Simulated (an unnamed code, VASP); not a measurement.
# One calculation of Ga2O3, two programs

INCAR

```
  PREC = Accurate
  ENCUT = 520
  EDIFF = 1E-6
  ISMEAR = 0
  SIGMA = 0.1
  LREAL = F
  LASPH = T
  NELM = 60
  ALGO = Normal
  ISIF = 2
  LWAVE = F
  LCHARG = T
  LELF = T
  LVHAR = T
  NBANDS = 55
```

Contents of KPOINTS:

```
regular mesh
0
Gamma
  6 6 4
```

POSCAR

```
Ga2O3
1.0
    6.1070000000     -1.5185500000      0.0000000000
    6.1070000000      1.5185500000      0.0000000000
   -1.3859889000      0.0000000000      5.6300087400
Ga O
4 6
Direct
    0.0905000000      0.0905000000      0.7946000000
    0.9095000000      0.9095000000      0.2054000000
    0.6586600000      0.6586600000      0.3140200000
    0.3413400000      0.3413400000      0.6859800000
    0.1645000000      0.1645000000      0.1098000000
    0.8355000000      0.8355000000      0.8902000000
    0.1733000000      0.1733000000      0.5632000000
    0.8267000000      0.8267000000      0.4368000000
    0.4959000000      0.4959000000      0.2566000000
    0.5041000000      0.5041000000      0.7434000000
```

Input for the unnamed code:

```yaml
crystal:
  lattice:
    - [6.107, -1.51855, 0.0]
    - [6.107, 1.51855, 0.0]
    - [-1.3859889, 0.0, 5.63000874]
  atoms:
    - { symbol: Ga, position: [0.0905, 0.0905, 0.7946] }
    - { symbol: Ga, position: [0.9095, 0.9095, 0.2054] }
    - { symbol: Ga, position: [0.65866, 0.65866, 0.31402] }
    - { symbol: Ga, position: [0.34134, 0.34134, 0.68598] }
    - { symbol: O, position: [0.1645, 0.1645, 0.1098] }
    - { symbol: O, position: [0.8355, 0.8355, 0.8902] }
    - { symbol: O, position: [0.1733, 0.1733, 0.5632] }
    - { symbol: O, position: [0.8267, 0.8267, 0.4368] }
    - { symbol: O, position: [0.4959, 0.4959, 0.2566] }
    - { symbol: O, position: [0.5041, 0.5041, 0.7434] }
basis:
  ecutwfc: 420
kpoints:
  mp_grid: { grid: [6, 6, 4] }
hamiltonian:
  xc: lda
  pseudopotentials: { kind: paw, paw: { folder: soft_1 } }
scf:
  occupations: { method: gaussian, width: 0.1 }
output:
  forces: true
  stress: true
  eigenvalues: true
```

Alike in both runs: task single point; functional LDA; k mesh 6 × 6 × 4; occupations gaussian, width 0.1 eV; no spin polarisation.

```csv
,VASP,unnamed code
version,VASP 6.6.1,unnamed code
potentials or method,"VASP PAW LDA potentials, release 64 (Ga_d, O), cutoff 520 eV","scalar-relativistic, plane waves, PAW"
valence electrons in the cell,88,88
```

|  | VASP | unnamed code | unnamed code less VASP |
| --- | --- | --- | --- |
| gap on the k mesh at the Fermi level (eV) | 2.34 | 2.34 | -0.003 |
| least direct gap on the mesh (eV) | 2.36 | 2.35 | -0.004 |
| pressure (GPa) | -2.4 | -4.1 | -1.74 |
| traceless stress, the component that is largest in VASP (GPa) | -0.41 | -0.38 | +0.036 |
| rms of the force components (eV/Å) | 0.041 | 0.032 | -0.0088 |

LDA's correlation is that of Perdew and Zunger in VASP and of Perdew and Wang (1992) in the unnamed code. Atom by atom the forces differ by 0.030 eV/Å (rms over components).

How long it took:

- unnamed code: 1.4 s of wall time on 8 threads of an Intel Xeon 6975P-C (Granite Rapids), started by `dft run input.yaml --threads 8 --pin off --max-ram 22528MiB --backend cpu --events-out ev --progress --plain --runs-dir out`.

Each time is that of a single run on a shared host, so it is rough. A time includes anything else that the run computed. The unnamed code was a development build.
